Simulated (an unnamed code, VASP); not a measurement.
# One calculation of AlGaN2, two programs

```
CELL_PARAMETERS angstrom
2.98136 0.00000 0.00000
0.00000 2.98136 0.00000
0.00000 0.00000 4.59516
ATOMIC_POSITIONS crystal
Al 0.50000 0.50000 0.50000
Ga 0.00000 0.00000 0.00000
N 0.50000 0.00000 0.74114
N 0.00000 0.50000 0.25886
```

Alike in both runs: functional LDA; k mesh 8 × 8 × 6; occupations gaussian, width 0.05 eV; no spin polarisation.

The unnamed code relaxed the structure, and its values are those at the end. VASP's run is a single point on that final structure, the one shown.

```csv
,VASP,unnamed code
version,VASP 6.6.1,unnamed code
potentials or method,"VASP PAW LDA potentials, release 64 (Al, Ga_d, N_h)","scalar-relativistic, plane waves, PAW"
plane-wave cutoff (eV),1330,520
valence electrons in the cell,26,26
```

The unnamed code gave:

| Quantity | Value |
| --- | --- |
| gap on the k mesh at the Fermi level (eV) | 2.96 |
| least direct gap on the mesh (eV) | 3.18 |
| pressure (GPa) | 8.6 |
| rms of the force components (eV/Å) | 0.000 |

Problem. Which values does VASP return?

Solution. gap on the k mesh at the Fermi level (eV): 2.95; least direct gap on the mesh (eV): 3.19; pressure (GPa): 9.6; rms of the force components (eV/Å): 0.015.

The unnamed code warns that its potentials were made for another functional, while VASP's fit it. LDA's correlation is that of Perdew and Zunger in VASP and of Perdew and Wang (1992) in the unnamed code. The unnamed code's warnings: stress scf threshold loose.

Cost of the runs:

|  | unnamed code | VASP |
| --- | --- | --- |
| wall time | 15 s | not given |
| run on | 1 thread | 1 core |
| processor | AMD EPYC 7R43 (Zen 3) | Intel Xeon Platinum 8259CL (Skylake/Cascade Lake) |
| launch command | `dft run input.yaml --threads 1 --pin off --max-ram 2048MiB --backend cpu --events-out ev --progress --plain --runs-dir out` | `mpirun -np 1 vasp_std > vasp.out` |

Each time is that of a single run on a host shared with other jobs, which can slow it. The unnamed code's time covers its whole relaxation, of 4 steps. The unnamed code was a development build.
